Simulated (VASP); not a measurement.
Write the native input for VASP 6.6.1 that does the following.

| Quantity | Value |
| --- | --- |
| Task | relaxation of cell and atoms |
| Functional | LDA |
| Potentials or basis | VASP PAW LDA potentials, release 64 (In_d, P) |
| Cutoff | 500 eV |
| k mesh | 10 × 10 × 10 |
| Occupations | gaussian, width 0.01 eV |
| Spin | no spin polarisation |
| Dipole correction | no |
| Further INCAR settings | ALGO = Normal; EDIFF = 1e-07; IBRION = 2; EDIFFG = -0.001; NSW = 80; ISIF = 3 |

The structure of InP lies in POSCAR:

```
InP
1.0
    0.0000000000      2.9135471712      2.9135471712
    2.9135471712      0.0000000000      2.9135471712
    2.9135471712      2.9135471712      0.0000000000
In P
1 1
Direct
    0.0000000000      0.0000000000      0.0000000000
    0.7500000000      0.7500000000      0.7500000000
```

These files were run (other wordings do the same):

INCAR

```
SYSTEM = InP
PREC = Accurate ; ENCUT = 500
EDIFF = 1E-7 ; ISMEAR = 0
SIGMA = 0.01 ; LREAL = .FALSE.
LASPH = .TRUE. ; NELM = 120
ALGO = Normal ; ISIF = 3
LWAVE = .FALSE. ; LCHARG = .FALSE.
GGA = CA ; IBRION = 2
NSW = 80 ; EDIFFG = -0.001
GGA_COMPAT = .FALSE. ; NELMIN = 4
```

KPOINTS

```
Automatic mesh
0
G
  10 10 10
  0 0 0
```

Potentials or basis: VASP PAW LDA potentials, release 64 (In_d, P).

Run with:

```console
$ cat potpaw_LDA.64/In_d/POTCAR potpaw_LDA.64/P/POTCAR > POTCAR
$ mpirun -np 1 vasp_std > vasp.out
```

Results of the run:

- Relaxed volume: 24.74 Å³/atom
- Relaxed cell: a = 4.121 Å, b = 4.121 Å, c = 4.121 Å, α = 60.00°, β = 60.00°, γ = 60.00°
- Space group after relaxing (to 0.1 Å): F-43m (No. 216)
- Energy gained by relaxing: 0.0 meV/atom
- Ionic steps: 6
- Pressure after relaxing: 0.0 GPa
- Band gap on the k mesh: 0.60 eV

Caveat: semilocal functionals underestimate gaps, and a narrow one can read as zero; spin-orbit coupling is left out, which moves the levels of the heavy elements.

It took 94 s on 1 thread of Intel Xeon 8481C (shared host), peak memory 0.16 GiB.
